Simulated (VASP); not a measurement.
Wanted: the native input for a VASP 6.6.1 run.

```
Task                   : single point
Functional             : revPBE
Dispersion             : D3(BJ)
Potentials or basis    : VASP PAW PBE potentials, release 64 (Si, C)
Cutoff                 : 600 eV
k mesh                 : 8 × 8 × 6
Occupations            : gaussian, width 0.05 eV
Spin                   : no spin polarisation
Dipole correction      : no
Further INCAR settings : ALGO = Normal; EDIFF = 1e-06; NBANDS = 16
```

The structure of SiC lies in POSCAR:

```
SiC
1.0
    3.0390262155      0.0000000000      0.0000000000
   -1.5195131078      2.6318739054      0.0000000000
    0.0000000000      0.0000000000      4.9864208084
Si C
2 2
Direct
    0.3333333333      0.6666666667      0.0046017931
    0.6666666667      0.3333333333      0.5046017931
    0.3333333333      0.6666666667      0.3803982069
    0.6666666667      0.3333333333      0.8803982069
```

One way to write it, as run:

INCAR

```
SYSTEM = SiC
ALGO = Normal ; EDIFF = 1E-6
ENCUT = 600 ; GGA = RE
GGA_COMPAT = .FALSE. ; ISIF = 2
ISMEAR = 0 ; IVDW = 12
LASPH = .TRUE. ; LCHARG = .TRUE.
LELF = .TRUE. ; LREAL = .FALSE.
LVHAR = .TRUE. ; LWAVE = .FALSE.
NBANDS = 16 ; NELM = 120
PREC = Accurate ; SIGMA = 0.05
```

KPOINTS

```
k-points
0
G
  8 8 6
  0 0 0
```

Potentials or basis: VASP PAW PBE potentials, release 64 (Si, C).

The run is started by

```console
$ cat potpaw_PBE.64/Si/POTCAR potpaw_PBE.64/C/POTCAR > POTCAR
$ mpirun -np 1 vasp_std > vasp.out
```

Results of the run:

The pressure is 4.1 GPa and the largest force is 0.005 eV/Å. The band gap on the k mesh is 2.50 eV (least direct gap 4.06 eV). The dispersion energy per atom is -0.621 eV.

Caveat: the cell stands under pressure; the PAW data sets were made with another functional, which shifts forces and pressure a little.

It took 18 s on 1 thread of Intel(R) Xeon(R) Platinum 8259CL CPU @ 2.50GHz (Skylake/Cascade Lake), with other jobs on the host, peak memory 0.18 GiB.
